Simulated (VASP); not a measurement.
# BiRu (CsCl type) (Pm-3m) in VASP: a series of runs

BiRu (CsCl type) is run at these levels: r2SCAN; tasks: single point.

Everything below comes from runs of VASP 6.6.1. Logs are shortened: lines on timing, memory, paths and dates and some standing lists are left out, and cuts for length are marked.

## Step 1: The cell of the first run

The structure is cubic, space group Pm-3m (No. 221). The conventional cell has a = 2.541 Å, b = 2.541 Å, c = 2.541 Å, α = 90.00°, β = 90.00°, γ = 90.00°. Ru (site symmetry m-3m) has 8 Bi at 2.20 Å and 6 Ru at 2.54 Å within 2.9 Å. Within 2.9 Å of Bi (site symmetry m-3m) lie 8 Ru at 2.20 Å and 6 Bi at 2.54 Å.

## Step 2: Single point, r2SCAN (8.21 Å³/atom)

File POSCAR:

```
BiRu
1.0
    2.5413972189      0.0000000000      0.0000000000
    0.0000000000      2.5413972189      0.0000000000
    0.0000000000      0.0000000000      2.5413972189
Ru Bi
1 1
Direct
    0.0000000000      0.0000000000      0.0000000000
    0.5000000000      0.5000000000      0.5000000000
```

File INCAR.step1:

```
SYSTEM = BiRu
ALGO = Normal
EDIFF = 1E-5
ENCUT = 550
GGA = PE
GGA_COMPAT = .False.
ISMEAR = -1
LASPH = .True.
LCHARG = .False.
LREAL = .False.
LWAVE = .True.
NBANDS = 22
NELM = 120
PREC = Accurate
SIGMA = 0.08
```

File INCAR.step2:

```
SYSTEM = BiRu
ALGO = Normal
EDIFF = 1E-6
ENCUT = 550
GGA_COMPAT = .False.
ISIF = 2
ISMEAR = -1
ISTART = 1
LASPH = .True.
LCHARG = .False.
LMIXTAU = .True.
LREAL = .False.
LWAVE = .False.
METAGGA = R2SCAN
NBANDS = 22
NELM = 120
PREC = Accurate
SIGMA = 0.08
```

File KPOINTS:

```
k-points
0
Gamma
  12 12 12
  0 0 0
```

Potentials or basis: VASP PAW PBE potentials, release 64 (Ru_pv, Bi_d).

Started as:

```sh
cat potpaw_PBE.64/Ru_pv/POTCAR potpaw_PBE.64/Bi_d/POTCAR > POTCAR
cp INCAR.step1 INCAR
mpirun -np 1 vasp_std > vasp.out
cp INCAR.step2 INCAR
mpirun -np 1 vasp_std > vasp.out
```

OUTCAR:

```text
SYSTEM = BiRu
   EDIFF = 1E-6
   ENCUT = 550
   ISIF = 2
   ISMEAR = -1
   ISTART = 1
   LASPH = .True.
   LREAL = .False.
   METAGGA = R2SCAN
   NELM = 120
   PREC = Accurate

 ion  position               nearest neighbor table
   1  0.000  0.000  0.000-   2 2.20   2 2.20   2 2.20   2 2.20   2 2.20   2 2.20   2 2.20   2 2.20

   2  0.500  0.500  0.500-   1 2.20   1 2.20   1 2.20   1 2.20   1 2.20   1 2.20   1 2.20   1 2.20

  LATTYP: Found a simple cubic cell.
 ALAT       =     2.5413972189

  Lattice vectors:

 A1 = (   2.5413972189,   0.0000000000,   0.0000000000)
 A2 = (   0.0000000000,   2.5413972189,   0.0000000000)
 A3 = (   0.0000000000,   0.0000000000,   2.5413972189)

Analysis of symmetry for initial positions (statically):
=====================================================================
 Subroutine PRICEL returns:
 Original cell was already a primitive cell.

 Routine SETGRP: Setting up the symmetry group for a
 simple cubic supercell.

 Subroutine GETGRP returns: Found 48 space group operations
 (whereof 48 operations were pure point group operations)
 out of a pool of 48 trial point group operations.

The static configuration has the point symmetry O_h .

Analysis of symmetry for dynamics (positions and initial velocities):
=====================================================================
 Subroutine PRICEL returns:
 Original cell was already a primitive cell.

 Routine SETGRP: Setting up the symmetry group for a
 simple cubic supercell.

 Subroutine GETGRP returns: Found 48 space group operations
 (whereof 48 operations were pure point group operations)
 out of a pool of 48 trial point group operations.

The dynamic configuration has the point symmetry O_h .

 Subroutine INISYM returns: Found 48 space group operations
 (whereof 48 operations are pure point group operations),
 and found     1 'primitive' translations

----------------------------------------------------------------------------------------

                                     Primitive cell

  volume of cell :      16.4141

  direct lattice vectors                    reciprocal lattice vectors
     2.541397219  0.000000000  0.000000000     0.393484337  0.000000000  0.000000000
     0.000000000  2.541397219  0.000000000     0.000000000  0.393484337  0.000000000
     0.000000000  0.000000000  2.541397219     0.000000000  0.000000000  0.393484337

  length of vectors
     2.541397219  2.541397219  2.541397219     0.393484337  0.393484337  0.393484337

  position of ions in fractional coordinates (direct lattice)
     0.000000000  0.000000000  0.000000000
     0.500000000  0.500000000  0.500000000
[... 76 lines left out ...]
   NELM   =    120;   NELMIN=  2; NELMDL=  0     # of ELM steps
   EDIFF  = 0.1E-05   stopping-criterion for ELM
   LREAL  =      F    real-space projection
   EDIFFG = 0.1E-04   stopping-criterion for IOM
   NSW    =      0    number of steps for IOM
   IBRION =     -1    ionic relax: 0-MD 1-quasi-New 2-CG
   NFREE  =      0    steps in history (QN), initial steepest desc. (CG)
   ISIF   =      2    stress and relaxation
   ISYM   =      2    0-nonsym 1-usesym 2-fastsym
   POTIM  = 0.5000    time-step for ionic-motion
   TEBEG  =    0.0;   TEEND  =   0.0 temperature during run
   PSTRESS=    0.0 pullay stress
   NELECT =      29.0000    total number of electrons
   NUPDOWN=      -1.0000    fix difference up-down
   EMIN   =  10.00;   EMAX   =-10.00  energy-range for DOS
   EFERMI =   0.00;   METHOD = LEGACY
   ISMEAR =    -1;   SIGMA  =   0.08  broadening in eV -4-tet -1-fermi 0-gaus
   EFERMI_NEDOS =   21; number of points for ismear=-14 and -15
   IALGO  =     38    algorithm
   IMIX   =      4    mixing-type and parameters
     AMIX     =   0.40;   BMIX     =  1.00
     AMIX_MAG =   1.60;   BMIX_MAG =  1.00
  volume/ion in A,a.u.               =       8.21        55.38
  Fermi-wavevector in a.u.,A,eV,Ry     =   1.979102  3.739961 53.291933  3.916847
  Thomas-Fermi vector in A             =   2.999771
   LORBIT       =      0    0 simple, 1 ext, 2 COOP (PROOUT), +10 PAW based schemes
   METAGGA = R2SCAN    functional components
   LHFCALC =     F    Hartree Fock is set to
   AEXX    =    0.0000 exact exchange contribution
   IVDW    =     0    specifies the selected vdW correction
   LEPSILON=     F    determine dielectric tensor
   LRPA    =     F    only Hartree local field effects (RPA)
 non-spin polarized calculation
  energy-cutoff  :      550.00
  volume of cell :       16.41
 maximum number of plane-waves:       500
 NGX is ok and might be reduce to    20

 number of electron      29.0000016 magnetization

 Free energy of the ion-electron system (eV)
  ---------------------------------------------------
  ext. energy  EPLUGINS =         0.00000000
  ---------------------------------------------------
  free energy    TOTEN  =       -53.71888465 eV

  energy without entropy =      -53.70659586  energy(sigma->0) =      -53.71274025

 E-fermi :  33.4885     XC(G=0): -19.7800

 val. band max:       33.3871264890   @ k =   0.3333   0.3333   0.3333
 cond. band min:      33.5466686895   @ k =   0.5000   0.4167   0.2500
 fundamental gap:      0.1595422005
 Fermi energy:        33.4884905678

 k-point     1 :       0.0000    0.0000    0.0000
  band No.  band energies     occupation
      1     -13.7689      2.00000
      2     -13.7689      2.00000
      3     -13.7689      2.00000
      4       1.5585      2.00000
      5       1.5585      2.00000
      6       4.5680      2.00000
[... 589 lines left out ...]
     21      46.6974      0.00000
     22      52.2739      0.00000

 [... further k-points ...]

------------------------ aborting loop because EDIFF is reached ----------------------------------------

  FORCE on cell =-STRESS in cart. coord.  units (eV):
  Direction    XX          YY          ZZ          XY          YZ          ZX
  --------------------------------------------------------------------------------------
  -------------------------------------------------------------------------------------
  Total       97.4908601     97.4908601     97.4908601      0.0000000     -0.0000000      0.0000000
  in kB     9516.0525869   9516.0525869   9516.0525869      0.0000000     -0.0000000      0.0000000
  external PRESSURE =    9516.0525869 kB  Pullay stress =       0.0000000 kB

 VOLUME and BASIS-vectors are now :
 -----------------------------------------------------------------------------
  energy-cutoff  :      550.00
  volume of cell :       16.41
      direct lattice vectors                 reciprocal lattice vectors
     2.541397219  0.000000000  0.000000000     0.393484337  0.000000000  0.000000000
     0.000000000  2.541397219  0.000000000     0.000000000  0.393484337  0.000000000
     0.000000000  0.000000000  2.541397219     0.000000000  0.000000000  0.393484337

 POSITION                                       TOTAL-FORCE (eV/Angst)
 -----------------------------------------------------------------------------------
      0.00000      0.00000      0.00000         0.000000      0.000000      0.000000
      1.27070      1.27070      1.27070         0.000000      0.000000      0.000000
 -----------------------------------------------------------------------------------
    total drift:                               -0.000000      0.000000     -0.000000

  FREE ENERGIE OF THE ION-ELECTRON SYSTEM (eV)
  ---------------------------------------------------
  free  energy   TOTEN  =       -53.7188846488 eV

  energy  without entropy=      -53.7065958583  energy(sigma->0) =      -53.71274025
```

OUTCAR.step1:

```text
SYSTEM = BiRu
   EDIFF = 1E-5
   ENCUT = 550
   GGA = PE
   ISMEAR = -1
   LASPH = .True.
   LREAL = .False.
[... 821 lines left out ...]
      0.00000      0.00000      0.00000         0.000000      0.000000      0.000000
      1.27070      1.27070      1.27070         0.000000      0.000000      0.000000
 -----------------------------------------------------------------------------------
    total drift:                               -0.000000      0.000000     -0.000000

  FREE ENERGIE OF THE ION-ELECTRON SYSTEM (eV)
  ---------------------------------------------------
  free  energy   TOTEN  =        17.1380451632 eV

  energy  without entropy=       17.1516513863  energy(sigma->0) =       17.14484827
```

Wall time 87 s (1 thread of Intel Xeon 8481C, shared host); peak memory 0.15 GiB.

The run converged, but its numbers aren't listed here, since they failed a check.

Caveat: the cell stands under pressure; the PAW data sets were made with another functional, which shifts forces and pressure a little; spin-orbit coupling is left out, which moves the levels of the heavy elements.

## Step 3: Single point, r2SCAN (14.89 Å³/atom)

This run uses another cell than the first one, of 14.89 Å³/atom.

File POSCAR:

```
BiRu
1.0
    3.0994259584      0.0000000000      0.0000000000
    0.0000000000      3.0994259584      0.0000000000
    0.0000000000      0.0000000000      3.0994259584
Ru Bi
1 1
Direct
    0.0000000000      0.0000000000      0.0000000000
    0.5000000000      0.5000000000      0.5000000000
```

File INCAR.step1:

```
ALGO = Normal ; EDIFF = 1E-5
ENCUT = 550 ; GGA = PE
GGA_COMPAT = False ; ISMEAR = -1
LASPH = True ; LCHARG = False
LREAL = False ; LWAVE = True
NBANDS = 22 ; NELM = 120
PREC = Accurate ; SIGMA = 0.08
```

File INCAR.step2:

```
ALGO = Normal ; EDIFF = 1E-6
ENCUT = 550 ; GGA_COMPAT = False
ISIF = 2 ; ISMEAR = -1
ISTART = 1 ; LASPH = True
LCHARG = False ; LMIXTAU = True
LREAL = False ; LWAVE = False
METAGGA = R2SCAN ; NBANDS = 22
NELM = 120 ; PREC = Accurate
SIGMA = 0.08
```

File KPOINTS:

```
k-points
0
Gamma
  12 12 12
```

Potentials or basis: VASP PAW PBE potentials, release 64 (Ru_pv, Bi_d).

Started as:

```sh
cat potpaw_PBE.64/Ru_pv/POTCAR potpaw_PBE.64/Bi_d/POTCAR > POTCAR
cp INCAR.step1 INCAR
mpirun -np 1 vasp_std > vasp.out
cp INCAR.step2 INCAR
mpirun -np 1 vasp_std > vasp.out
```

Run time: 91 s. Hardware: 1 thread of Intel Xeon 8481C, shared host; peak memory 0.19 GiB.

Results (log left out):

```
Free energy            : -81.3576 eV
Pressure               : 67.6 GPa
Band gap on the k mesh : zero (an odd number of electrons rules out a gap without spin polarisation)
```

Levels at points of the mesh, in eV from the Fermi level:
```csv
k point,band 13,band 14,band 15,band 16,band 17,band 18
"(0.00, 0.00, 0.00)",-1.39,-1.39,1.16,1.16,1.16,7.65
"(0.50, 0.00, 0.00)",-4.20,-1.62,0.13,8.17,8.68,8.68
"(0.50, 0.50, 0.00)",-2.39,-2.39,-0.15,0.81,3.81,5.90
"(0.50, 0.50, 0.50)",-0.04,-0.04,3.06,3.06,3.06,4.87
```

Caveat: the cell stands under pressure; the PAW data sets were made with another functional, which shifts forces and pressure a little; spin-orbit coupling is left out, which moves the levels of the heavy elements.

(Continued in part 2 of 2.)

The gap in the log of VASP goes by the Fermi energy; the results here count the filled bands.